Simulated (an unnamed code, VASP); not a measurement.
## One calculation of CoO, two programs

Contents of POSCAR:

```
CoO
1.0
    2.6660702605      0.0000000000      0.0000000000
    0.0000000000      2.6660702605      0.0000000000
    0.0000000000      0.0000000000      2.6660702605
Co O
1 1
Direct
    0.0000000000      0.0000000000      0.0000000000
    0.5000000000      0.5000000000      0.5000000000
```

INCAR.step1

```
SYSTEM = CoO
ALGO = Normal ; EDIFF = 1E-5
ENCUT = 1480 ; GGA = PE
GGA_COMPAT = .False. ; ISMEAR = 0
LASPH = .True. ; LCHARG = .False.
LDAU = .True. ; LDAUJ = 0 0
LDAUL = 2 -1 ; LDAUTYPE = 2
LDAUU = 3.32 0 ; LMAXMIX = 4
LREAL = .False. ; LWAVE = .True.
NBANDS = 18 ; NELM = 200
PREC = Accurate ; SIGMA = 0.02
```

Contents of INCAR.step2:

```
SYSTEM = CoO
ALGO = Normal ; EDIFF = 1E-6
ENCUT = 1480 ; GGA_COMPAT = .False.
ISIF = 2 ; ISMEAR = 0
ISTART = 1 ; LASPH = .True.
LCHARG = .False. ; LDAU = .True.
LDAUJ = 0 0 ; LDAUL = 2 -1
LDAUPRINT = 1 ; LDAUTYPE = 2
LDAUU = 3.32 0 ; LMAXMIX = 4
LMIXTAU = .True. ; LREAL = .False.
LWAVE = .False. ; METAGGA = R2SCAN
NBANDS = 18 ; NELM = 200
PREC = Accurate ; SIGMA = 0.02
```

The input KPOINTS:

```
k-points
0
Gamma
  10 10 10
  0 0 0
```

Input for the unnamed code:

```yaml
crystal:
  lattice:
    - [2.6660702605, 0.0, 0.0]
    - [0.0, 2.6660702605, 0.0]
    - [0.0, 0.0, 2.6660702605]
  atoms:
    - { symbol: Co, position: [0.0, 0.0, 0.0] }
    - { symbol: O, position: [0.5, 0.5, 0.5] }
basis:
  ecutwfc: 500
kpoints:
  mp_grid: { grid: [10, 10, 10] }
hamiltonian:
  xc: r2scan
  hubbard: { sites: [{ species: Co, l: d, u_eff: 3.32 }] }
scf:
  occupations: { method: gaussian, width: 0.02 }
output:
  forces: true
  stress: true
  eigenvalues: true
  write_density: true
  write_potential: true
  elf: true
  volumetric_format: npy
```

Alike in both runs: task single point; functional r2SCAN; k mesh 10 × 10 × 10; occupations gaussian, width 0.02 eV; no spin polarisation; Hubbard terms Co d U = 3.32 eV.

|  | VASP | unnamed code |
| --- | --- | --- |
| version | VASP 6.6.1 | unnamed code |
| potentials or method | VASP PAW PBE potentials, release 64 (Co_sv, O_h) | scalar-relativistic, plane waves, PAW |
| plane-wave cutoff (eV) | 1480 | 500 |
| valence electrons in the cell | 23 | 23 |

|  | VASP | unnamed code | unnamed code less VASP |
| --- | --- | --- | --- |
| gap on the k mesh at the Fermi level (eV) | none | none | - |
| pressure (GPa) | -27.3 | -26.7 | +0.64 |

VASP's potentials were made for PBE, not for r2SCAN. The programs project onto different local orbitals, so the same U acts differently, and such runs can settle in different states. A gap of «none» marks a metal or a gap that the smearing closes. The unnamed code's warnings: filled band counts differ across k points.

Time and hardware:

- unnamed code: 2 s of wall time on 1 thread of an AMD EPYC 9R45 (Zen 5), started by `dft run input.yaml --threads 1 --pin off --max-ram 2560MiB --backend cpu --events-out ev --progress --plain --runs-dir out`.

Each run was timed once on a shared host, so it is rough. A run may also have computed things that aren't shown. The unnamed code was a development build.
